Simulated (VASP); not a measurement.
# NaHF2 (R-3m) in VASP: further runs

The runs below take NaHF2 through single point, with r2SCAN.

Everything below comes from runs of VASP 6.6.1. Logs are shortened: lines on timing, memory, paths and dates and some standing lists are left out, and cuts for length are marked.

## Step 1: The cell of the first run

It takes space group R-3m (No. 166, trigonal). The conventional cell has a = 2.999 Å, b = 2.999 Å, c = 13.871 Å, α = 90.00°, β = 90.00°, γ = 120.00°. Within 3.0 Å of Na (site symmetry -3m) lie 6 F at 2.11 Å and 6 H at 2.89 Å and 6 Na at 3.00 Å. Within 1.5 Å of H (site symmetry -3m) lie 2 F at 1.11 Å. F (site symmetry 3m) has 1 H at 1.11 Å within 1.5 Å.

## Step 2: Single point, r2SCAN

Input file POSCAR:

```
NaHF2
1.0
    1.4993989634      0.8656783952      4.6238204135
   -1.4993989634      0.8656783952      4.6238204135
    0.0000000000     -1.7313567903      4.6238204135
Na H F
1 1 2
Direct
    0.0000000000      0.0000000000      0.0000000000
    0.5000000000      0.5000000000      0.5000000000
    0.4199487669      0.4199487669      0.4199487669
    0.5800512331      0.5800512331      0.5800512331
```

Input file INCAR.step1:

```
SYSTEM = NaHF2
PREC     = Accurate       ! precision mode
ENCUT    = 520            ! plane-wave cutoff, eV
ISMEAR   = 0              ! smearing method
SIGMA    = 0.01           ! smearing width, eV
LREAL    = .FALSE.        ! projectors in reciprocal space
LASPH    = .TRUE.         ! aspherical terms in the spheres
NELM     = 100            ! most SCF steps
NBANDS   = 19             ! bands
GGA      = PE             ! functional
ALGO     = Normal         ! electronic algorithm
EDIFF    = 1E-4           ! SCF threshold, eV
LWAVE    = .TRUE.         ! write WAVECAR
LCHARG   = .FALSE.        ! write CHGCAR
```

Input file INCAR.step2:

```
SYSTEM = NaHF2
PREC     = Accurate       ! precision mode
ENCUT    = 520            ! plane-wave cutoff, eV
EDIFF    = 1E-6           ! SCF threshold, eV
ISMEAR   = 0              ! smearing method
SIGMA    = 0.01           ! smearing width, eV
LREAL    = .FALSE.        ! projectors in reciprocal space
LASPH    = .TRUE.         ! aspherical terms in the spheres
NELM     = 100            ! most SCF steps
ALGO     = Normal         ! electronic algorithm
ISIF     = 2              ! what is computed and relaxed
LWAVE    = .FALSE.        ! write WAVECAR
LCHARG   = .FALSE.        ! write CHGCAR
METAGGA  = R2SCAN         ! meta-GGA
LMIXTAU  = .TRUE.       
NBANDS   = 19             ! bands
ISTART   = 1
```

Input file KPOINTS:

```
regular mesh
0
G
  8 8 8
  0 0 0
```

Potentials or basis: VASP PAW PBE potentials, release 64 (Na_pv, H, F).

Command:

```
cat potpaw_PBE.64/Na_pv/POTCAR potpaw_PBE.64/H/POTCAR potpaw_PBE.64/F/POTCAR > POTCAR
cp INCAR.step1 INCAR
mpirun -np 1 vasp_std > vasp.out
cp INCAR.step2 INCAR
mpirun -np 1 vasp_std > vasp.out
```

OUTCAR:

```text
SYSTEM = NaHF2
   PREC = Accurate
   ENCUT = 520
   EDIFF = 1E-6
   ISMEAR = 0
   LREAL = .FALSE.
   LASPH = .TRUE.
   NELM = 100
   ISIF = 2
   METAGGA = R2SCAN
   ISTART = 1

 ion  position               nearest neighbor table
   1  0.000  0.000  0.000-   4 2.11   4 2.11   3 2.11   3 2.11   4 2.11   3 2.11
   2  0.500  0.500  0.500-   3 1.11   4 1.11
   3  0.420  0.420  0.420-   2 1.11   1 2.11   1 2.11   1 2.11
   4  0.580  0.580  0.580-   2 1.11   1 2.11   1 2.11   1 2.11

  LATTYP: Found a trigonal (rhomboedric) cell.
 ALAT       =     4.9373385089
 COS(alpha) =     0.8155500251

  Lattice vectors:

 A1 = (   1.4993989634,   0.8656783952,   4.6238204135)
 A2 = (  -1.4993989634,   0.8656783952,   4.6238204135)
 A3 = (   0.0000000000,  -1.7313567903,   4.6238204135)

Analysis of symmetry for initial positions (statically):
=====================================================================
 Subroutine PRICEL returns:
 Original cell was already a primitive cell.

 Routine SETGRP: Setting up the symmetry group for a
 trigonal (rhombohedral) supercell.

 Subroutine GETGRP returns: Found 12 space group operations
 (whereof 12 operations were pure point group operations)
 out of a pool of 12 trial point group operations.

The static configuration has the point symmetry D_3d.

Analysis of symmetry for dynamics (positions and initial velocities):
=====================================================================
 Subroutine PRICEL returns:
 Original cell was already a primitive cell.

 Routine SETGRP: Setting up the symmetry group for a
 trigonal (rhombohedral) supercell.

 Subroutine GETGRP returns: Found 12 space group operations
 (whereof 12 operations were pure point group operations)
 out of a pool of 12 trial point group operations.

The dynamic configuration has the point symmetry D_3d.

 Subroutine INISYM returns: Found 12 space group operations
 (whereof 12 operations are pure point group operations),
 and found     1 'primitive' translations

----------------------------------------------------------------------------------------

                                     Primitive cell

  volume of cell :      36.0102

  direct lattice vectors                    reciprocal lattice vectors
     1.499398963  0.865678395  4.623820413     0.333466951  0.192527234  0.072090458
    -1.499398963  0.865678395  4.623820413    -0.333466951  0.192527234  0.072090458
     0.000000000 -1.731356790  4.623820413     0.000000000 -0.385054467  0.072090458

  length of vectors
     4.937338509  4.937338509  4.937338509     0.391744786  0.391744786  0.391744786

  position of ions in fractional coordinates (direct lattice)
     0.000000000  0.000000000  0.000000000
     0.500000000  0.500000000  0.500000000
     0.419948767  0.419948767  0.419948767
     0.580051233  0.580051233  0.580051233

  ion indices of the primitive-cell ions
   primitive index   ion index
                 1           1
                 2           2
                 3           3
                 4           4

----------------------------------------------------------------------------------------

 KPOINTS: regular mesh

Automatic generation of k-mesh.
 Grid dimensions read from file:
 generate k-points for:    8    8    8

 Generating k-lattice:

  Cartesian coordinates                     Fractional coordinates (reciprocal lattice)
     0.041683369  0.024065904  0.009011307     0.125000000  0.000000000  0.000000000
    -0.041683369  0.024065904  0.009011307     0.000000000  0.125000000  0.000000000
     0.000000000 -0.048131808  0.009011307     0.000000000  0.000000000  0.125000000

  Length of vectors
     0.048968098  0.048968098  0.048968098

  Shift w.r.t. Gamma in fractional coordinates (k-lattice)
     0.000000000  0.000000000  0.000000000

 Subroutine IBZKPT returns following result:
 ===========================================

 Found     65 irreducible k-points:

 Following reciprocal coordinates:
            Coordinates               Weight
  0.000000  0.000000  0.000000      1.000000
  0.125000 -0.000000 -0.000000      6.000000
  0.250000 -0.000000 -0.000000      6.000000
  0.375000 -0.000000 -0.000000      6.000000
  0.500000 -0.000000 -0.000000      3.000000
  0.125000  0.125000 -0.000000      6.000000
[... 16 lines left out ...]
  0.250000  0.125000  0.125000      6.000000
  0.375000  0.125000  0.125000      6.000000
 [... further k-points ...]
   k-points           NKPTS =     65   k-points in BZ     NKDIM =     65   number of bands    NBANDS=     19
   number of dos      NEDOS =    301   number of ions     NIONS =      4
   total plane-waves  NPLWV =  64000
   dimension x,y,z NGX =    40 NGY =   40 NGZ =   40
   dimension x,y,z NGXF=    80 NGYF=   80 NGZF=   80
   ions per type =               1   1   2
   NGX,Y,Z   is equivalent  to a cutoff of  13.47, 13.47, 13.47 a.u.
   NGXF,Y,Z  is equivalent  to a cutoff of  26.94, 26.94, 26.94 a.u.
 SYSTEM =  NaHF2
[... 29 lines left out ...]
     AMIX_MAG =   1.60;   BMIX_MAG =  1.00
  volume/ion in A,a.u.               =       9.00        60.75
  Fermi-wavevector in a.u.,A,eV,Ry     =   1.389122  2.625060 26.254618  1.929660
  Thomas-Fermi vector in A             =   2.513183
   LORBIT       =      0    0 simple, 1 ext, 2 COOP (PROOUT), +10 PAW based schemes
   METAGGA = R2SCAN    functional components
   LHFCALC =     F    Hartree Fock is set to
   AEXX    =    0.0000 exact exchange contribution
   IVDW    =     0    specifies the selected vdW correction
   LEPSILON=     F    determine dielectric tensor
   LRPA    =     F    only Hartree local field effects (RPA)
 non-spin polarized calculation
 Gauss-broadening in eV      SIGMA  =   0.01
  energy-cutoff  :      520.00
  volume of cell :       36.01
 maximum number of plane-waves:       989
 NGX is ok and might be reduce to    40

 number of electron      22.0000002 magnetization

 Free energy of the ion-electron system (eV)
  ---------------------------------------------------
  ext. energy  EPLUGINS =         0.00000000
  ---------------------------------------------------
  free energy    TOTEN  =       -22.40119846 eV

  energy without entropy =      -22.40119846  energy(sigma->0) =      -22.40119846

 E-fermi :  -3.0026     XC(G=0): -10.1151

 val. band max:       -3.0967203997   @ k =   0.5000   0.5000   0.5000
 cond. band min:       5.7223351644   @ k =   0.0000   0.0000   0.0000
 fundamental gap:      8.8190555641
 Fermi energy:        -3.0026490035

 k-point     1 :       0.0000    0.0000    0.0000
  band No.  band energies     occupation
      1     -25.4202      2.00000
      2     -24.2655      2.00000
      3     -21.5787      2.00000
      4     -21.5787      2.00000
      5     -21.2075      2.00000
      6      -8.9669      2.00000
[... 11 lines left out ...]
     18      23.6676      0.00000
     19      24.1177      0.00000

 k-point     2 :       0.1250   -0.0000   -0.0000
  band No.  band energies     occupation
      1     -25.4094      2.00000
      2     -24.2052      2.00000
      3     -21.5878      2.00000
      4     -21.5827      2.00000
      5     -21.2553      2.00000
      6      -8.8681      2.00000
[... 11 lines left out ...]
     18      21.9580      0.00000
     19      22.9913      0.00000

 k-point     3 :       0.2500   -0.0000   -0.0000
  band No.  band energies     occupation
      1     -25.3848      2.00000
      2     -24.0496      2.00000
      3     -21.6098      2.00000
      4     -21.5963      2.00000
      5     -21.3742      2.00000
      6      -8.6247      2.00000
[... 11 lines left out ...]
     18      21.0512      0.00000
     19      21.1382      0.00000

 k-point     4 :       0.3750   -0.0000   -0.0000
  band No.  band energies     occupation
      1     -25.3607      2.00000
      2     -23.8762      2.00000
      3     -21.6402      2.00000
      4     -21.6316      2.00000
      5     -21.4777      2.00000
      6      -8.3728      2.00000
[... 407 lines left out ...]
     18      23.5520      0.00000
     19      23.5520      0.00000

 k-point    23 :       0.2500    0.1250    0.1250
  band No.  band energies     occupation
      1     -25.4185      2.00000
      2     -24.1797      2.00000
      3     -21.5878      2.00000
      4     -21.5780      2.00000
      5     -21.2914      2.00000
      6      -8.7208      2.00000
[... 11 lines left out ...]
     18      21.9510      0.00000
     19      22.4807      0.00000

 k-point    24 :       0.3750    0.1250    0.1250
  band No.  band energies     occupation
      1     -25.3803      2.00000
      2     -24.0487      2.00000
      3     -21.6097      2.00000
      4     -21.5720      2.00000
      5     -21.4160      2.00000
      6      -8.4792      2.00000
[... 11 lines left out ...]
     18      20.6169      0.00000
     19      20.9895      0.00000

 [... further k-points ...]

------------------------ aborting loop because EDIFF is reached ----------------------------------------

  FORCE on cell =-STRESS in cart. coord.  units (eV):
  Direction    XX          YY          ZZ          XY          YZ          ZX
  --------------------------------------------------------------------------------------
  -------------------------------------------------------------------------------------
  Total        3.2390336      3.2390336      3.4650140      0.0000000      0.0000000     -0.0000000
  in kB      144.1119664    144.1119664    154.1663479      0.0000000      0.0000000     -0.0000000
  external PRESSURE =     147.4634269 kB  Pullay stress =       0.0000000 kB

 VOLUME and BASIS-vectors are now :
 -----------------------------------------------------------------------------
  energy-cutoff  :      520.00
  volume of cell :       36.01
      direct lattice vectors                 reciprocal lattice vectors
     1.499398963  0.865678395  4.623820413     0.333466951  0.192527234  0.072090458
    -1.499398963  0.865678395  4.623820413    -0.333466951  0.192527234  0.072090458
     0.000000000 -1.731356790  4.623820413     0.000000000 -0.385054467  0.072090458

 POSITION                                       TOTAL-FORCE (eV/Angst)
 -----------------------------------------------------------------------------------
      0.00000      0.00000      0.00000         0.000000     -0.000000     -0.000000
      0.00000      0.00000      6.93573        -0.000000     -0.000000      0.000000
      0.00000      0.00000      5.82530         0.000000     -0.000000     -0.095249
      0.00000      0.00000      8.04616         0.000000      0.000000      0.095249
 -----------------------------------------------------------------------------------
    total drift:                               -0.000000      0.000000      0.000000

  FREE ENERGIE OF THE ION-ELECTRON SYSTEM (eV)
  ---------------------------------------------------
  free  energy   TOTEN  =       -22.4011984627 eV

  energy  without entropy=      -22.4011984627  energy(sigma->0) =      -22.40119846
```

It took 7.1 min on 1 thread of Intel Xeon 8481C, shared host; peak memory 0.27 GiB.

What came out:

| Quantity | Value |
| --- | --- |
| Free energy | -22.4012 eV |
| Pressure | 14.7 GPa |
| Largest force | 0.095 eV/Å |
| Band gap on the k mesh | 8.82 eV (least direct gap 9.06 eV) |

Forces on the atoms (eV/Å):
```
Na   0.000  0.000  0.000
H    0.000  0.000  0.000
F    0.000  0.000 -0.095
F    0.000  0.000  0.095
```

Caveat: the cell stands under pressure; the PAW data sets were made with another functional, which shifts forces and pressure a little.

## Step 3: Single point, r2SCAN

This run uses another cell than the first one, of 12.44 Å³/atom.

Input file POSCAR:

```
NaHF2
1.0
    1.7695328205      1.0216402503      4.5876785719
   -1.7695328205      1.0216402503      4.5876785719
    0.0000000000     -2.0432805005      4.5876785719
Na H F
1 1 2
Direct
    0.0000000000      0.0000000000      0.0000000000
    0.5000000000      0.5000000000      0.5000000000
    0.4171679340      0.4171679340      0.4171679340
    0.5828320660      0.5828320660      0.5828320660
```

INCAR.step1, as its differences from that of step 2:

```diff
@@ -7,3 +7,3 @@
 LASPH    = .TRUE.         ! aspherical terms in the spheres
-NELM     = 100            ! most SCF steps
+NELM     = 80             ! most SCF steps
 NBANDS   = 19             ! bands
```

INCAR.step2, as its differences from that of step 2:

```diff
@@ -8,3 +8,3 @@
 LASPH    = .TRUE.         ! aspherical terms in the spheres
-NELM     = 100            ! most SCF steps
+NELM     = 80             ! most SCF steps
 ALGO     = Normal         ! electronic algorithm
```

Input file KPOINTS:

```
Automatic mesh
0
G
  8 8 8
  0 0 0
```

Potentials or basis: VASP PAW PBE potentials, release 64 (Na_pv, H, F).

Command:

```
cat potpaw_PBE.64/Na_pv/POTCAR potpaw_PBE.64/H/POTCAR potpaw_PBE.64/F/POTCAR > POTCAR
cp INCAR.step1 INCAR
mpirun -np 1 vasp_std > vasp.out
cp INCAR.step2 INCAR
mpirun -np 1 vasp_std > vasp.out
```

It took 5 min on 1 thread of Intel Xeon Platinum 8375C at 2.90GHz (Ice Lake), shared host; peak memory 0.28 GiB.

It converged, with:

- Free energy: -22.7530 eV
- Pressure: -2.3 GPa
- Largest force: 0.105 eV/Å
- Band gap on the k mesh: 7.58 eV (least direct gap 7.65 eV)

Forces in eV/Å, atoms in the order of the input:
```
Na   0.000  0.000  0.000
H    0.000  0.000  0.000
F    0.000  0.000 -0.105
F    0.000  0.000  0.105
```

Stress tensor (GPa, compression positive):
```
-2.56  0.00  0.00
 0.00 -2.56  0.00
 0.00  0.00 -1.70
```

Levels at points of the mesh, in eV from the valence-band top:
```
           k point  band 7  band 8  band 9  band 10  band 11  band 12  band 13  band 14  band 15  band 16
(0.00, 0.00, 0.00)   -0.52   -0.52   -0.23    -0.23    -0.07     7.58    14.05    15.22    18.59    19.61
(0.50, 0.00, 0.00)   -1.51   -0.66   -0.45    -0.31    -0.25    11.75    12.28    16.21    16.24    16.67
(0.50, 0.50, 0.00)   -1.29   -0.84   -0.72    -0.43    -0.10    12.45    12.78    14.35    14.62    17.34
(0.50, 0.50, 0.50)   -0.94   -0.72   -0.72     0.00     0.00     9.23    10.65    17.31    19.89    19.89
```

Caveat: the PAW data sets were made with another functional, which shifts forces and pressure a little.

## Step 4: Single point, r2SCAN

This run uses another cell than the first one, of 10.03 Å³/atom.

Input file POSCAR:

```
NaHF2
1.0
    1.5901674253      0.9180835910      4.5786053733
   -1.5901674253      0.9180835910      4.5786053733
    0.0000000000     -1.8361671821      4.5786053733
Na H F
1 1 2
Direct
    0.0000000000      0.0000000000      0.0000000000
    0.5000000000      0.5000000000      0.5000000000
    0.4183298890      0.4183298890      0.4183298890
    0.5816701110      0.5816701110      0.5816701110
```

Input file INCAR.step1:

```
PREC     = Accurate       # precision mode
ENCUT    = 520            # plane-wave cutoff, eV
ISMEAR   = 0              # smearing method
SIGMA    = 0.01           # smearing width, eV
LREAL    = F              # projectors in reciprocal space
LASPH    = T              # aspherical terms in the spheres
NELM     = 60             # most SCF steps
NBANDS   = 19             # bands
GGA      = PE             # functional
ALGO     = Normal         # electronic algorithm
EDIFF    = 1E-4           # SCF threshold, eV
LWAVE    = T              # write WAVECAR
LCHARG   = F              # write CHGCAR
```

Input file INCAR.step2:

```
PREC     = Accurate       # precision mode
ENCUT    = 520            # plane-wave cutoff, eV
EDIFF    = 1E-6           # SCF threshold, eV
ISMEAR   = 0              # smearing method
SIGMA    = 0.01           # smearing width, eV
LREAL    = F              # projectors in reciprocal space
LASPH    = T              # aspherical terms in the spheres
NELM     = 60             # most SCF steps
ALGO     = Normal         # electronic algorithm
ISIF     = 2              # what is computed and relaxed
LWAVE    = F              # write WAVECAR
LCHARG   = F              # write CHGCAR
METAGGA  = R2SCAN         # meta-GGA
LMIXTAU  = T            
NBANDS   = 19             # bands
ISTART   = 1
```

Input file KPOINTS:

```
Automatic mesh
0
Gamma
  8 8 8
```

Command:

```
cat potpaw_PBE.64/Na_pv/POTCAR potpaw_PBE.64/H/POTCAR potpaw_PBE.64/F/POTCAR > POTCAR
cp INCAR.step1 INCAR
mpirun -np 1 vasp_std > vasp.out
cp INCAR.step2 INCAR
mpirun -np 1 vasp_std > vasp.out
```

It took 8.6 min on 1 thread of Intel Xeon Platinum 8259CL at 2.50GHz (Skylake/Cascade Lake), shared host; peak memory 0.27 GiB.

The run converged. Its results:

```yaml
Free_energy: -22.6691 eV
Pressure: 6.7 GPa
Largest_force: 0.105 eV/Å
Band_gap_on_the_k_mesh: 8.38 eV (least direct gap 8.60 eV)
```

Forces on the atoms (eV/Å):
```
Na   0.000  0.000  0.000
H    0.000  0.000  0.000
F    0.000  0.000 -0.105
F    0.000  0.000  0.105
```

Stress tensor (GPa, compression positive):
```
6.31 0.00 0.00
0.00 6.31 0.00
0.00 0.00 7.35
```

Levels at points of the mesh, in eV from the valence-band top:
```tsv
k point	band 8	band 9	band 10	band 11	band 12	band 13	band 14	band 15
(0.00, 0.00, 0.00)	-0.50	-0.26	-0.26	-0.22	8.38	14.95	15.86	19.34
(0.50, 0.00, 0.00)	-0.82	-0.78	-0.47	-0.36	12.96	13.80	16.83	17.83
(0.50, 0.50, 0.00)	-1.15	-0.89	-0.64	-0.23	13.88	14.22	15.54	15.71
(0.50, 0.50, 0.50)	-0.74	-0.74	0.00	0.00	9.98	11.77	18.06	20.59
```

Caveat: the cell stands under pressure; the PAW data sets were made with another functional, which shifts forces and pressure a little. r2SCAN opens gaps a little over a GGA but as a rule still falls short of measured ones.

## Step 5: Overview

```tsv
cell	gap on the mesh (eV)	pressure (GPa)	largest force (eV/Å)
a = 4.937 Å, angles 35.4°, 4 atoms, atomic positions A	8.82	14.7	0.10
a = 5.022 Å, angles 41.3°, 4 atoms, atomic positions B	7.58	-2.3	0.11
a = 4.933 Å, angles 37.6°, 4 atoms, atomic positions C	8.38	6.7	0.10
```

Alike in all rows: task single point; level r2SCAN; potentials or basis VASP PAW PBE potentials, release 64 (Na_pv, H, F); no spin polarisation; k mesh 8 × 8 × 8; cutoff (eV) 520; smearing gaussian 0.01 eV.

Caveats: the PAW data sets were made with another functional, which shifts forces and pressure a little; the cell stands under pressure (at least some runs).

Absolute energies hang on the potentials; compare differences alone.
